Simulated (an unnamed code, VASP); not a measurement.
# Two plane-wave programs on PtSeO

```
Pt O Se
1.0
     3.26602    0.00000    0.00000
    -1.63301    2.82845    0.00000
     0.00000    0.00000   29.29638
Pt O Se
1 1 1
Direct
  0.00000 0.00000 0.31198
  0.33333 0.66667 0.34713
  0.66667 0.33333 0.26250
```

Change from the starting cell: hydrostatic strain -5.0%.

Alike in both runs: task single point; functional PBE; k mesh 12 × 12 × 1; occupations fermi-dirac, width 0.02 eV; no spin polarisation.

```csv
,VASP,unnamed code
version,VASP 6.6.1,unnamed code
potentials or method,"VASP PAW PBE potentials, release 64 (Pt, O, Se)","plane waves, PAW"
plane-wave cutoff (eV),520,420
valence electrons in the cell,22,40
```

|  | VASP | unnamed code | unnamed code less VASP |
| --- | --- | --- | --- |
| rms of the force components (eV/Å) | 0.208 | 0.196 | -0.0118 |

Atom by atom the forces differ by 0.012 eV/Å (rms over components). VASP's potentials hold 22 valence electrons a cell and the unnamed code's 40, so a difference there can come from the potentials and not from the codes.

Neither program's run includes spin-orbit coupling.

Run times:

- unnamed code: 7.8 s of wall time on 4 threads of an Arm Neoverse N1, started by `dft run input.yaml --threads 4 --pin off --max-ram 5529MiB --backend cpu --events-out ev --progress --plain --runs-dir out`.

Each time is that of a single run on a shared host, so it is rough. A run may also have computed things that aren't shown. The unnamed code was a development build.
